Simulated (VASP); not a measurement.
# Hg (Pm-3m) in VASP: further runs, part 2 of 2

VASP 6.6.1.

**3. Relaxation of cell and atoms, BLYP**

This run uses another cell than the first one, of 24.92 Å³/atom.

The input, INCAR:

```
PREC = Accurate ; ENCUT = 500
EDIFF = 1E-7 ; ISMEAR = -1
SIGMA = 0.1 ; LREAL = False
LASPH = True ; NELM = 120
ALGO = Normal ; ISIF = 3
LWAVE = False ; LCHARG = False
GGA = B5 ; ALDAX = 1.0
AGGAX = 1.0 ; AGGAC = 1.0
ALDAC = 0.0 ; IBRION = 2
NSW = 80 ; EDIFFG = -0.01
GGA_COMPAT = False ; NELMIN = 4
```

The input, KPOINTS:

```
regular mesh
0
Gamma
  11 11 11
```

The input, POSCAR:

```
Hg
1.0
    2.9208326038      0.0000000000      0.0000000000
    0.0000000000      2.9208326038      0.0000000000
    0.0000000000      0.0000000000      2.9208326038
Hg
1
Direct
    0.0000000000      0.0000000000      0.0000000000
```

Potentials or basis: VASP PAW PBE potentials, release 64 (Hg).

Command:

```console
$ cat potpaw_PBE.64/Hg/POTCAR > POTCAR
$ mpirun -np 1 vasp_std > vasp.out
```

Wall time 3.9 min (1 thread of Intel Xeon 8481C, shared host); peak memory 0.15 GiB.

Results (log left out):

```
Free energy                           : 0.0643 eV
Relaxed volume                        : 71.31 Å³/atom
Relaxed cell                          : a = 4.147 Å, b = 4.147 Å, c = 4.147 Å, α = 90.00°, β = 90.00°, γ = 90.00°
Space group after relaxing (to 0.1 Å) : Pm-3m (No. 221)
Energy gained by relaxing             : 358.5 meV/atom
Ionic steps                           : 27
Pressure after relaxing               : 0.0 GPa
Band gap on the k mesh                : 2.43 eV (least direct gap 4.20 eV)
```

Step by step:
```
step  energy change (eV)  largest force (eV/Å)  pressure (GPa)  volume (Å³)
   1              0.0000                0.0000           11.75        24.92
   2             -0.2568                0.0000            2.45        32.11
   3             -0.2931                0.0000            1.58        35.06
   4             -0.3311                0.0000            0.59        41.49
   5             -0.3495                0.0000            0.03        56.63
   6             -0.3498                0.0000            0.04        57.84
   7             -0.3508                0.0000            0.08        60.31
   8             -0.3547                0.0000            0.14        65.45
   9             -0.3538                0.0000           -0.35        76.61
  10             -0.3570                0.0000            0.11        68.13
  11             -0.3585                0.0000           -0.03        72.29
  12             -0.3584                0.0000            0.03        71.00
  13             -0.3584                0.0000            0.03        71.00
  14             -0.3584                0.0000            0.03        71.01
  15             -0.3584                0.0000            0.03        71.01
  16             -0.3584                0.0000            0.03        71.01
  17             -0.3584                0.0000            0.03        71.01
  18             -0.3584                0.0000            0.03        71.01
  19             -0.3584                0.0000            0.03        71.01
  20             -0.3584                0.0000            0.03        71.01
  21             -0.3584                0.0000            0.03        71.01
  22             -0.3584                0.0000            0.03        71.02
  23             -0.3584                0.0000            0.03        71.03
  24             -0.3584                0.0000            0.03        71.04
  25             -0.3584                0.0000            0.03        71.08
  26             -0.3584                0.0000            0.02        71.16
  27             -0.3585                0.0000            0.02        71.31
```

Final structure:
```xyz
1
Lattice="4.1468 0.0000 0.0000 0.0000 4.1468 0.0000 0.0000 0.0000 4.1468" Properties=species:S:1:pos:R:3 pbc="T T T"
Hg    0.0000    4.1468    0.0000
```

Levels at points of the mesh, in eV from the valence-band top:
| k point | band 3 | band 4 | band 5 | band 6 | band 7 | band 8 | band 9 | band 10 |
| --- | --- | --- | --- | --- | --- | --- | --- | --- |
| (0.00, 0.00, 0.00) | -4.29 | -4.29 | -4.29 | -2.79 | 7.11 | 7.11 | 7.11 | 8.52 |

Caveat: the volume moved by over 15 % at a fixed basis, so the end points are rough; the PAW data sets were made with another functional, which shifts forces and pressure a little; spin-orbit coupling is left out, which moves the levels of the heavy elements; an odd mesh through Γ misses points on the zone boundary, where band edges can lie.

**4. Single point, BLYP**

This run uses another cell than the first one, of 107.69 Å³/atom.

The input, INCAR:

```
SYSTEM = Hg
  PREC = Accurate
  ENCUT = 500
  EDIFF = 1E-6
  ISMEAR = -1
  SIGMA = 0.1
  LREAL = .False.
  LASPH = .True.
  NELM = 120
  ALGO = Normal
  ISIF = 2
  LWAVE = .False.
  LCHARG = .True.
  GGA = B5
  ALDAX = 1.0
  AGGAX = 1.0
  AGGAC = 1.0
  ALDAC = 0.0
  LELF = .True.
  LVHAR = .True.
  NBANDS = 12
  GGA_COMPAT = .False.
```

The input, KPOINTS:

```
Automatic mesh
0
Gamma
  11 11 11
  0 0 0
```

The input, POSCAR:

```
Hg
1.0
    4.7576820151      0.0000000000      0.0000000000
    0.0000000000      4.7576820151      0.0000000000
    0.0000000000      0.0000000000      4.7576820151
Hg
1
Direct
    0.0000000000      0.0000000000      0.0000000000
```

Potentials or basis: VASP PAW PBE potentials, release 64 (Hg).

Command:

```console
$ cat potpaw_PBE.64/Hg/POTCAR > POTCAR
$ mpirun -np 1 vasp_std > vasp.out
```

OUTCAR:

```text
SYSTEM = Hg
   PREC = Accurate
   ENCUT = 500
   EDIFF = 1E-6
   ISMEAR = -1
   LREAL = .False.
   LASPH = .True.
   NELM = 120
   ISIF = 2
   GGA = B5

 ion  position               nearest neighbor table
   1  0.000  0.000  0.000-

  LATTYP: Found a simple cubic cell.
 ALAT       =     4.7576820151

  Lattice vectors:

 A1 = (   4.7576820151,   0.0000000000,   0.0000000000)
 A2 = (   0.0000000000,   4.7576820151,   0.0000000000)
 A3 = (   0.0000000000,   0.0000000000,   4.7576820151)

[... 529 lines left out ...]
      4      -8.1895      2.00000
      5      -8.1781      2.00000
      6      -5.5937      2.00000
      7       0.1062      0.00000
      8       1.9494      0.00000
      9       2.1467      0.00000
     10       4.7888      0.00000
     11       6.1230      0.00000
     12       6.5770      0.00000

 [... further k-points ...]
[... 5 lines left out ...]
  --------------------------------------------------------------------------------------
  -------------------------------------------------------------------------------------
  Total        0.0143737      0.0143737      0.0143737     -0.0000000      0.0000000     -0.0000000
  in kB        0.2138427      0.2138427      0.2138427     -0.0000000      0.0000000     -0.0000000
  external PRESSURE =       0.2138427 kB  Pullay stress =       0.0000000 kB

 VOLUME and BASIS-vectors are now :
 -----------------------------------------------------------------------------
  energy-cutoff  :      500.00
  volume of cell :      107.69
      direct lattice vectors                 reciprocal lattice vectors
     4.757682015  0.000000000  0.000000000     0.210186388  0.000000000  0.000000000
     0.000000000  4.757682015  0.000000000     0.000000000  0.210186388  0.000000000
     0.000000000  0.000000000  4.757682015     0.000000000  0.000000000  0.210186388

 POSITION                                       TOTAL-FORCE (eV/Angst)
 -----------------------------------------------------------------------------------
      0.00000      0.00000      0.00000         0.000000      0.000000      0.000000
 -----------------------------------------------------------------------------------
    total drift:                                0.000000     -0.000000     -0.000000

  FREE ENERGIE OF THE ION-ELECTRON SYSTEM (eV)
  ---------------------------------------------------
  free  energy   TOTEN  =        -0.0073580150 eV

  energy  without entropy=       -0.0073580132  energy(sigma->0) =       -0.00735801
```

stdout:

```text
POSCAR found type information on POSCAR Hg
 POSCAR found :  1 types and       1 ions
 scaLAPACK will be used
 -----------------------------------------------------------------------------
|                                                                             |
|                                                                             |
|     You enforced a specific xc type in the INCAR file but a different       |
|     I HOPE YOU KNOW WHAT YOU ARE DOING!                                     |
|                                                                             |
 -----------------------------------------------------------------------------

 LDA part: xc-table for (Slater(with rela. corr.)+VWN5), standard interpolation
 POSCAR, INCAR and KPOINTS ok, starting setup
 FFT: planning ... GRIDC
 FFT: planning ... GRID_SOFT
 FFT: planning ... GRID
 WAVECAR not read
 entering main loop
```

It took 47 s on 1 thread of Intel Xeon 8481C, shared host; peak memory 0.24 GiB.

What came out:

- Free energy: -0.0074 eV
- Pressure: 0.0 GPa
- Band gap on the k mesh: 3.76 eV (least direct gap 4.57 eV)

Levels at points of the mesh, in eV from the valence-band top:
```tsv
k point	band 3	band 4	band 5	band 6	band 7	band 8	band 9	band 10
(0.00, 0.00, 0.00)	-3.55	-3.55	-3.55	-1.27	6.81	6.81	6.81	7.65
```

Caveat: the nearest neighbours stand farther apart than a usual bond; the PAW data sets were made with another functional, which shifts forces and pressure a little; spin-orbit coupling is left out, which moves the levels of the heavy elements; an odd mesh through Γ misses points on the zone boundary, where band edges can lie.

**5. Overview**

| task | cell | k mesh | gap on the mesh (eV) | pressure (GPa) |
| --- | --- | --- | --- | --- |
| single point | a = 4.820 Å, 1 atom | 8 × 8 × 8 | 3.79 | 0.0 |
| relaxation of cell and atoms | relaxed from a = 2.921 Å, 1 atom | 11 × 11 × 11 | 2.43 | 0.0 |
| single point | a = 4.758 Å, 1 atom | 11 × 11 × 11 | 3.76 | 0.0 |

Alike in all rows: level BLYP; potentials or basis VASP PAW PBE potentials, release 64 (Hg); no spin polarisation; cutoff (eV) 500; smearing fermi-dirac 0.1 eV.

Caveats: the PAW data sets were made with another functional, which shifts forces and pressure a little; spin-orbit coupling is left out, which moves the levels of the heavy elements; the nearest neighbours stand farther apart than a usual bond (at least some runs); an odd mesh through Γ misses points on the zone boundary, where band edges can lie (at least some runs); the volume moved by over 15 % at a fixed basis, so the end points are rough (at least some runs).

Total energies depend on the potentials used, so only differences within one code and one set of settings carry meaning.
